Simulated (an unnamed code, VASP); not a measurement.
## Cs2AgBiBr6 in VASP and in the unnamed code

File POSCAR:

```
Cs2AgBiBr6
1.0
    0.0000000000      5.5568946412      5.5568946412
    5.5568946412      0.0000000000      5.5568946412
    5.5568946412      5.5568946412      0.0000000000
Cs Ag Bi Br
2 1 1 6
Direct
    0.2500000000      0.2500000000      0.2500000000
    0.7500000000      0.7500000000      0.7500000000
    0.0000000000      0.0000000000      0.0000000000
    0.5000000000      0.5000000000      0.5000000000
    0.2481704931      0.7518295069      0.7518295069
    0.2481704931      0.7518295069      0.2481704931
    0.7518295069      0.2481704931      0.7518295069
    0.7518295069      0.2481704931      0.2481704931
    0.7518295069      0.7518295069      0.2481704931
    0.2481704931      0.2481704931      0.7518295069
```

Contents of INCAR.step1:

```
SYSTEM = Cs2AgBiBr6
  PREC = Accurate
  ENCUT = 520
  ISMEAR = 0
  SIGMA = 0.01
  LREAL = .FALSE.
  LASPH = .TRUE.
  NELM = 100
  NBANDS = 54
  GGA = PE
  ALGO = Normal
  EDIFF = 1E-4
  LWAVE = .TRUE.
  LCHARG = .FALSE.
```

File INCAR.step2:

```
SYSTEM = Cs2AgBiBr6
  PREC = Accurate
  ENCUT = 520
  EDIFF = 1E-6
  ISMEAR = 0
  SIGMA = 0.01
  LREAL = .FALSE.
  LASPH = .TRUE.
  NELM = 100
  ALGO = Normal
  ISIF = 2
  LWAVE = .FALSE.
  LCHARG = .FALSE.
  METAGGA = R2SCAN
  LMIXTAU = .TRUE.
  NBANDS = 54
  ISTART = 1
```

KPOINTS

```
Automatic mesh
0
G
  4 4 4
  0 0 0
```

Input for the unnamed code:

```yaml
crystal:
  lattice:
    - [0.0, 5.5568946412, 5.5568946412]
    - [5.5568946412, 0.0, 5.5568946412]
    - [5.5568946412, 5.5568946412, 0.0]
  atoms:
    - { symbol: Cs, position: [0.25, 0.25, 0.25] }
    - { symbol: Cs, position: [0.75, 0.75, 0.75] }
    - { symbol: Ag, position: [0.0, 0.0, 0.0] }
    - { symbol: Bi, position: [0.5, 0.5, 0.5] }
    - { symbol: Br, position: [0.2481704931, 0.7518295069, 0.7518295069] }
    - { symbol: Br, position: [0.2481704931, 0.7518295069, 0.2481704931] }
    - { symbol: Br, position: [0.7518295069, 0.2481704931, 0.7518295069] }
    - { symbol: Br, position: [0.7518295069, 0.2481704931, 0.2481704931] }
    - { symbol: Br, position: [0.7518295069, 0.7518295069, 0.2481704931] }
    - { symbol: Br, position: [0.2481704931, 0.2481704931, 0.7518295069] }
kpoints:
  mp_grid: { grid: [4, 4, 4] }
hamiltonian:
  xc: r2scan
scf:
  occupations: { method: fixed }
  n_extra_bands: 6
output:
  forces: true
  stress: true
  eigenvalues: true
```

Alike in both runs: task single point; functional r2SCAN; k mesh 4 × 4 × 4; no spin polarisation.

|  | VASP | unnamed code |
| --- | --- | --- |
| version | VASP 6.6.1 | unnamed code |
| potentials or method | VASP PAW PBE potentials, release 64 (Cs_sv, Ag, Bi_d, Br) | plane waves, PAW |
| plane-wave cutoff (eV) | 520 | 500 |
| occupations | gaussian, width 0.01 eV | fixed |
| valence electrons in the cell | 86 | 94 |

|  | VASP | unnamed code | unnamed code less VASP |
| --- | --- | --- | --- |
| gap on the k mesh at the Fermi level (eV) | 1.58 | 1.59 | +0.016 |
| pressure (GPa) | 2.0 | 2.0 | -0.01 |
| rms of the force components (eV/Å) | 0.094 | 0.091 | -0.0032 |

VASP's potentials were made for PBE, not for r2SCAN. Atom by atom the forces differ by 0.003 eV/Å (rms over components). VASP's potentials hold 86 valence electrons a cell and the unnamed code's 94, so a difference there can come from the potentials and not from the codes.

Spin-orbit coupling is off throughout.

Run times:

- unnamed code: 16 s of wall time on 2 threads of an Arm Neoverse V1, started by `dft run input.yaml --threads 2 --pin off --max-ram 3686MiB --backend cpu --events-out ev --progress --plain --runs-dir out`.

Each time is that of a single run on a shared host, so it is rough. A time includes anything else that the run computed. The unnamed code was a development build.
